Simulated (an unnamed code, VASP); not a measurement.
**Two plane-wave programs on Ti3SiN**

```
Ti Si N
1.0
     3.95049    0.00000    0.00000
     0.00000    3.95049    0.00000
     0.00000    0.00000    3.95049
Ti Si N
3 1 1
Cartesian
  1.9752 0.0000 0.0000
  0.0000 1.9752 0.0000
  0.0000 0.0000 1.9752
  1.9752 1.9752 1.9752
  0.0000 0.0000 0.0000
```

Change from the starting cell: species swapped into the LuRu3C type (Pm-3m, No. 221).

Alike in both runs: task single point; functional PBE; k mesh 4 × 4 × 4; occupations gaussian, width 0.1 eV; collinear spin.

|  | VASP | unnamed code |
| --- | --- | --- |
| version | VASP 6.6.1 | unnamed code |
| potentials or method | VASP PAW PBE potentials, release 64 (Ti_sv, Si, N) | scalar-relativistic, plane waves, PAW |
| plane-wave cutoff (eV) | 520 | 420 |
| valence electrons in the cell | 45 | 45 |

```csv
,VASP,unnamed code,unnamed code less VASP
gap on the k mesh at the Fermi level (eV),none,none,-
pressure (GPa),20.7,20.6,-0.17
net moment per atom (μB),0.12,0.11,-0.009
size of the moment on the site where the two differ most (μB),0.16,0.10,-0.055
```

Site moments also hang on the region over which each program counts them. A gap of «none» marks a metal or a gap that the smearing closes. The unnamed code's warnings: seeded moment not kept.

The k mesh is coarse, so the values compare programs but aren't converged.

Cost of the runs:

|  | VASP | unnamed code |
| --- | --- | --- |
| wall time | not given | 12 s |
| run on | 1 core | 1 thread |
| processor | Intel Xeon Platinum 8488C (Sapphire Rapids) | Arm Neoverse V1 |
| launch command | `mpirun -np 1 vasp_std > vasp.out` | `dft run input.yaml --threads 1 --pin off --max-ram 2048MiB --backend cpu --events-out ev --progress --plain --runs-dir out` |

Each time is that of a single run on a shared host, so it is rough. A run may also have computed things that aren't shown. The unnamed code was a development build.
